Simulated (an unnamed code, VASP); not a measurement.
Be: VASP beside the unnamed code

```
Be
1.0
     2.99952    1.73177    2.10317
    -2.99952    1.73177    2.10317
     0.00000   -3.46354    2.10317
Be
8
Direct
  0.80747 0.19253 0.50000
  0.69567 0.30433 0.00000
  0.25400 0.25400 0.25400
  0.19253 0.50000 0.80747
  0.50000 0.80747 0.19253
  0.74599 0.74599 0.74599
  0.00000 0.69567 0.30433
  0.30433 0.00000 0.69567
```

Alike in both runs: task single point; functional PBE; k mesh 6 × 6 × 6; occupations gaussian, width 0.1 eV; no spin polarisation.

|  | VASP | unnamed code |
| --- | --- | --- |
| version | VASP 6.6.1 | unnamed code |
| potentials or method | VASP PAW PBE potentials, release 64 (Be) | scalar-relativistic, plane waves, PAW |
| plane-wave cutoff (eV) | 520 | 420 |
| valence electrons in the cell | 16 | 16 |

```csv
,VASP,unnamed code,unnamed code less VASP
gap on the k mesh at the Fermi level (eV),none,none,-
pressure (GPa),0.1,0.0,-0.15
"traceless stress, the component that is largest in VASP (GPa)",-0.32,-0.31,+0.012
rms of the force components (eV/Å),0.004,0.005,+0.0011
```

Atom by atom the forces differ by 0.001 eV/Å (rms over components). A gap of «none» marks a metal or a gap that the smearing closes. With one functional, cell and mesh, what is left measures potentials, basis and numerics.

Run times:

- unnamed code: 0.74 s of wall time on 4 threads of an Arm Neoverse V2, started by `dft run input.yaml --threads 4 --pin off --max-ram 8192MiB --backend cpu --events-out ev --progress --plain --runs-dir out`.

Each time is that of a single run on a host shared with other jobs, which can slow it. A time includes anything else that the run computed. The unnamed code was a development build.
